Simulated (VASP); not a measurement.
# SnO in VASP: notebook

Runs on SnO. Level: PBEsol. Tasks: single point.

Program: VASP 6.6.1. These are calculated values, not measurements. Logs are shortened: lines on timing, memory, paths and dates and some standing lists are left out, and cuts for length are marked.

### Step 1. The cell of the first run

The typed cell holds 8 atoms: a = 3.797 Å, b = 3.797 Å, c = 9.470 Å, α = 90.00°, β = 90.00°, γ = 90.02°.

### Step 2. Single point, PBEsol

The input, INCAR:

```
  PREC = Accurate
  ENCUT = 520
  EDIFF = 1E-6
  ISMEAR = 0
  SIGMA = 0.1
  LREAL = F
  LASPH = T
  NELM = 60
  ALGO = Normal
  ISIF = 2
  LWAVE = F
  LCHARG = F
  GGA = PS
  NBANDS = 50
```

The input, KPOINTS:

```
Automatic mesh
0
Gamma
  6 6 2
```

The input, POSCAR:

```
SnO
1.0
    2.6846917471     -2.6856332980      0.0000000000
    2.6846917471      2.6856332980      0.0000000000
    0.0000000000      0.0000000000      9.4695969007
Sn O
4 4
Direct
    0.0000729272     -0.0000729272      0.0006416690
   -0.0000729272      0.0000729272      0.5006416690
    0.4999286552      0.5000713448      0.2563697405
    0.5000713448      0.4999286552      0.7563697405
    0.9998934271      0.5001306799      0.3784942952
    0.0001065729      0.4998693201      0.8784942952
    0.4998693201      0.0001065729      0.3784942952
    0.5001306799      0.9998934271      0.8784942952
```

Potentials or basis: VASP PAW PBE potentials, release 64 (Sn_d, O).

Started as:

```
$ cat potpaw_PBE.64/Sn_d/POTCAR potpaw_PBE.64/O/POTCAR > POTCAR
$ mpirun -np 1 vasp_std > vasp.out
```

OUTCAR:

```text
PREC = Accurate
   ENCUT = 520
   EDIFF = 1E-6
   ISMEAR = 0
   LREAL = F
   LASPH = T
   NELM = 60
   ISIF = 2
   GGA = PS

 ion  position               nearest neighbor table
   1  0.000  1.000  0.001-   6 2.22   8 2.22   8 2.22   6 2.22   4 3.54   4 3.54   4 3.54   4 3.54
                             3 3.62   3 3.62   3 3.62   3 3.62
   2  1.000  0.000  0.501-   5 2.22   7 2.22   5 2.22   7 2.22   3 3.54   3 3.54   3 3.54   3 3.54
                             4 3.62   4 3.62   4 3.62   4 3.62
   3  0.500  0.500  0.256-   5 2.22   7 2.22   7 2.22   5 2.22   2 3.54   2 3.54   2 3.54   2 3.54
                             1 3.62   1 3.62   1 3.62   1 3.62
   4  0.500  0.500  0.756-   6 2.22   8 2.22   6 2.22   8 2.22   1 3.54   1 3.54   1 3.54   1 3.54
                             2 3.62   2 3.62   2 3.62   2 3.62
   5  1.000  0.500  0.378-   3 2.22   2 2.22   3 2.22   2 2.22
   6  0.000  0.500  0.878-   4 2.22   1 2.22   4 2.22   1 2.22
   7  0.500  0.000  0.378-   3 2.22   2 2.22   3 2.22   2 2.22
   8  0.500  1.000  0.878-   4 2.22   1 2.22   4 2.22   1 2.22

  LATTYP: Found a base centered orthorhombic cell.
 ALAT       =     5.3693834942
 B/A-ratio  =     1.0003507110
 C/A-ratio  =     1.7636283404

  Lattice vectors:

 A1 = (   2.6846917471,  -2.6856332980,   0.0000000000)
 A2 = (   2.6846917471,   2.6856332980,   0.0000000000)
 A3 = (   0.0000000000,   0.0000000000,   9.4695969007)

Analysis of symmetry for initial positions (statically):
=====================================================================
 Subroutine PRICEL returns:
 Original cell was already a primitive cell.

 Routine SETGRP: Setting up the symmetry group for a
 base centered orthorhombic supercell.

 Subroutine GETGRP returns: Found  4 space group operations
 (whereof  2 operations were pure point group operations)
 out of a pool of  8 trial point group operations.

The static configuration has the point symmetry C_1h.
 The point group associated with its full space group is C_2v.

Analysis of symmetry for dynamics (positions and initial velocities):
=====================================================================
 Subroutine PRICEL returns:
 Original cell was already a primitive cell.

 Routine SETGRP: Setting up the symmetry group for a
 base centered orthorhombic supercell.

 Subroutine GETGRP returns: Found  4 space group operations
 (whereof  2 operations were pure point group operations)
 out of a pool of  8 trial point group operations.

The dynamic configuration has the point symmetry C_1h.
 The point group associated with its full space group is C_2v.

[... 117 lines left out ...]
   ISYM   =      2    0-nonsym 1-usesym 2-fastsym
   POTIM  = 0.5000    time-step for ionic-motion
   TEBEG  =    0.0;   TEEND  =   0.0 temperature during run
   PSTRESS=    0.0 pullay stress
   NELECT =      80.0000    total number of electrons
   NUPDOWN=      -1.0000    fix difference up-down
   EMIN   =  10.00;   EMAX   =-10.00  energy-range for DOS
   EFERMI =   0.00;   METHOD = LEGACY
   ISMEAR =     0;   SIGMA  =   0.10  broadening in eV -4-tet -1-fermi 0-gaus
   EFERMI_NEDOS =   21; number of points for ismear=-14 and -15
   IALGO  =     38    algorithm
   IMIX   =      4    mixing-type and parameters
     AMIX     =   0.40;   BMIX     =  1.00
     AMIX_MAG =   1.60;   BMIX_MAG =  1.00
  volume/ion in A,a.u.               =      17.07       115.19
  Fermi-wavevector in a.u.,A,eV,Ry     =   1.369842  2.588627 25.530901  1.876468
  Thomas-Fermi vector in A             =   2.495682
   LORBIT       =      0    0 simple, 1 ext, 2 COOP (PROOUT), +10 PAW based schemes
   GGA     = PS    functional components
   LHFCALC =     F    Hartree Fock is set to
   AEXX    =    0.0000 exact exchange contribution
   IVDW    =     0    specifies the selected vdW correction
   LEPSILON=     F    determine dielectric tensor
   LRPA    =     F    only Hartree local field effects (RPA)
 non-spin polarized calculation
 Gauss-broadening in eV      SIGMA  =   0.10
  energy-cutoff  :      520.00
  volume of cell :      136.55
 maximum number of plane-waves:      3692
   NGX = 15   NGY = 15   NGZ = 35

 number of electron      79.9999979 magnetization

 Free energy of the ion-electron system (eV)
  ---------------------------------------------------
  ext. energy  EPLUGINS =         0.00000000
  ---------------------------------------------------
  free energy    TOTEN  =       -48.43344240 eV

  energy without entropy =      -48.42934547  energy(sigma->0) =      -48.43139393

 E-fermi :   7.2801     XC(G=0): -10.6409

 val. band max:        7.2382972503   @ k =   0.1667   0.0000   0.0000
 cond. band min:       7.3189321354   @ k =   0.0000   0.0000   0.0000
 fundamental gap:      0.0806348852
 Fermi energy:         7.2800508611

 k-point     1 :       0.0000    0.0000    0.0000
  band No.  band energies     occupation
      1     -14.6362      2.00000
      2     -14.6127      2.00000
      3     -14.2053      2.00000
      4     -14.1942      2.00000
      5     -14.1939      2.00000
      6     -14.1816      2.00000
[... 1261 lines left out ...]
     49      13.9933      0.00000
     50      13.9944      0.00000

 [... further k-points ...]

------------------------ aborting loop because EDIFF is reached ----------------------------------------

  FORCE on cell =-STRESS in cart. coord.  units (eV):
  Direction    XX          YY          ZZ          XY          YZ          ZX
  --------------------------------------------------------------------------------------
  -------------------------------------------------------------------------------------
  Total        0.2788570      0.2276339      0.2436942      0.0000000      0.0000000      0.0000000
  in kB        3.2718207      2.6708215      2.8592566      0.0000000      0.0000000      0.0000000
  external PRESSURE =       2.9339663 kB  Pullay stress =       0.0000000 kB

 VOLUME and BASIS-vectors are now :
 -----------------------------------------------------------------------------
  energy-cutoff  :      520.00
  volume of cell :      136.55
      direct lattice vectors                 reciprocal lattice vectors
     2.684691747 -2.685633298  0.000000000     0.186241121 -0.186175827  0.000000000
     2.684691747  2.685633298  0.000000000     0.186241121  0.186175827  0.000000000
     0.000000000  0.000000000  9.469596901     0.000000000  0.000000000  0.105601116

 POSITION                                       TOTAL-FORCE (eV/Angst)
 -----------------------------------------------------------------------------------
      2.68469      2.68524      0.00608        -0.000000     -0.000720      0.089348
      2.68469     -2.68524      4.74087        -0.000000      0.000720      0.089348
      2.68469      0.00038      2.42772        -0.000000      0.000513     -0.090832
      2.68469     -0.00038      7.16252        -0.000000     -0.000513     -0.090832
      4.02710     -1.34218      3.58419        -0.000749     -0.001232      0.000742
      1.34228      1.34218      8.31899         0.000749      0.001232      0.000742
      1.34228     -1.34218      3.58419         0.000749     -0.001232      0.000742
      4.02710      1.34218      8.31899        -0.000749      0.001232      0.000742
 -----------------------------------------------------------------------------------
    total drift:                               -0.000000     -0.000000     -0.000065

  FREE ENERGIE OF THE ION-ELECTRON SYSTEM (eV)
  ---------------------------------------------------
  free  energy   TOTEN  =       -48.4334423976 eV

  energy  without entropy=      -48.4293454669  energy(sigma->0) =      -48.43139393
```

Run time: 4.7 min. Hardware: 1 thread of Intel Xeon 8259CL, shared host; peak memory 0.29 GiB.

What came out:

```
Free energy            : -48.4334 eV
Pressure               : 0.3 GPa
Largest force          : 0.091 eV/Å
Band gap on the k mesh : zero (bands 40 and 41 overlap by 0.16 eV)
```

Forces in eV/Å, atoms in the order of the input:
```
Sn   0.000 -0.001  0.089
Sn   0.000  0.001  0.089
Sn   0.000  0.001 -0.091
Sn   0.000 -0.001 -0.091
O   -0.001 -0.001  0.001
O    0.001  0.001  0.001
O    0.001 -0.001  0.001
O   -0.001  0.001  0.001
```

Levels at points of the mesh, in eV from the Fermi level:
```csv
k point,band 37,band 38,band 39,band 40,band 41,band 42,band 43,band 44
"(0.00, 0.00, 0.00)",-3.16,-2.93,-2.21,0.04,1.65,2.19,2.77,2.77
"(0.50, 0.00, 0.00)",-2.79,-2.79,-1.73,-1.73,2.69,2.69,3.30,3.30
"(0.50, 0.50, 0.00)",-2.49,-2.49,-1.88,-1.88,-0.12,-0.12,2.27,2.27
"(0.00, 0.00, 0.50)",-3.17,-3.17,-0.51,-0.51,1.64,1.64,3.39,3.39
"(0.50, 0.00, 0.50)",-2.22,-2.22,-2.22,-2.22,2.98,2.98,2.99,2.99
"(0.50, 0.50, 0.50)",-2.38,-2.38,-2.37,-2.37,0.82,0.82,0.82,0.82
```

Caveat: semilocal functionals underestimate gaps, and a narrow one can read as zero; the PAW data sets were made with another functional, which shifts forces and pressure a little; spin-orbit coupling is left out, which moves the levels of the heavy elements.

### Step 3. Single point, PBEsol

This run uses another cell than the first one, of 17.18 Å³/atom.

The input, INCAR:

```
SYSTEM = SnO
PREC     = Accurate       ! precision mode
ENCUT    = 520            ! plane-wave cutoff, eV
EDIFF    = 1E-6           ! SCF threshold, eV
ISMEAR   = 0              ! smearing method
SIGMA    = 0.15           ! smearing width, eV
LREAL    = .False.        ! projectors in reciprocal space
LASPH    = .True.         ! aspherical terms in the spheres
NELM     = 100            ! most SCF steps
ALGO     = Normal         ! electronic algorithm
ISIF     = 2              ! what is computed and relaxed
LWAVE    = .False.        ! write WAVECAR
LCHARG   = .False.        ! write CHGCAR
GGA      = PS             ! functional
NBANDS   = 50             ! bands
```

The input, KPOINTS:

```
regular mesh
0
Gamma
  10 10 4
  0 0 0
```

The input, POSCAR:

```
SnO
1.0
    2.6904553516     -2.6904757566      0.0000000000
    2.6904553516      2.6904757566      0.0000000000
    0.0000000000      0.0000000000      9.4948200140
Sn O
4 4
Direct
    0.9991866915      0.0008133085      0.9998642567
    0.0008133085      0.9991866915      0.4998642567
    0.5008072833      0.4991927167      0.2571398372
    0.4991927167      0.5008072833      0.7571398372
    0.0007810838      0.4992216791      0.3784979530
    0.9992189162      0.5007783209      0.8784979530
    0.5007783209      0.9992189162      0.3784979530
    0.4992216791      0.0007810838      0.8784979530
```

Potentials or basis: VASP PAW PBE potentials, release 64 (Sn_d, O).

Started as:

```
$ cat potpaw_PBE.64/Sn_d/POTCAR potpaw_PBE.64/O/POTCAR > POTCAR
$ mpirun -np 1 vasp_std > vasp.out
```

Wall time 17 min (1 thread of Intel Xeon Platinum 8259CL at 2.50GHz (Skylake/Cascade Lake), shared host); peak memory 0.54 GiB.

Results (log left out):

| Property | Result |
| --- | --- |
| Free energy | -48.4304 eV |
| Pressure | 0.2 GPa |
| Largest force | 0.089 eV/Å |
| Band gap on the k mesh | zero (bands 40 and 41 overlap by 0.10 eV) |

Forces in eV/Å, atoms in the order of the input:
```
Sn   0.000 -0.003  0.089
Sn   0.000  0.003  0.089
Sn   0.000  0.003 -0.089
Sn   0.000 -0.003 -0.089
O    0.000  0.002  0.000
O    0.000 -0.002  0.000
O    0.000  0.002  0.000
O    0.000 -0.002  0.000
```

Levels at points of the mesh, in eV from the Fermi level:
```csv
k point,band 38,band 39,band 40,band 41,band 42,band 43
"(0.00, 0.00, 0.00)",-3.07,-2.28,-0.09,1.51,2.04,2.69
"(0.50, 0.00, 0.00)",-2.86,-1.82,-1.82,2.57,2.57,3.18
"(0.50, 0.50, 0.00)",-2.60,-1.97,-1.97,-0.18,-0.18,2.20
"(0.00, 0.00, 0.50)",-3.28,-0.63,-0.63,1.50,1.50,3.31
"(0.50, 0.00, 0.50)",-2.30,-2.29,-2.29,2.86,2.86,2.87
"(0.50, 0.50, 0.50)",-2.46,-2.45,-2.45,0.75,0.75,0.75
```

Caveat: semilocal functionals underestimate gaps, and a narrow one can read as zero; the PAW data sets were made with another functional, which shifts forces and pressure a little; spin-orbit coupling is left out, which moves the levels of the heavy elements.

The gap in the log of VASP goes by the Fermi energy; the results here count the filled bands.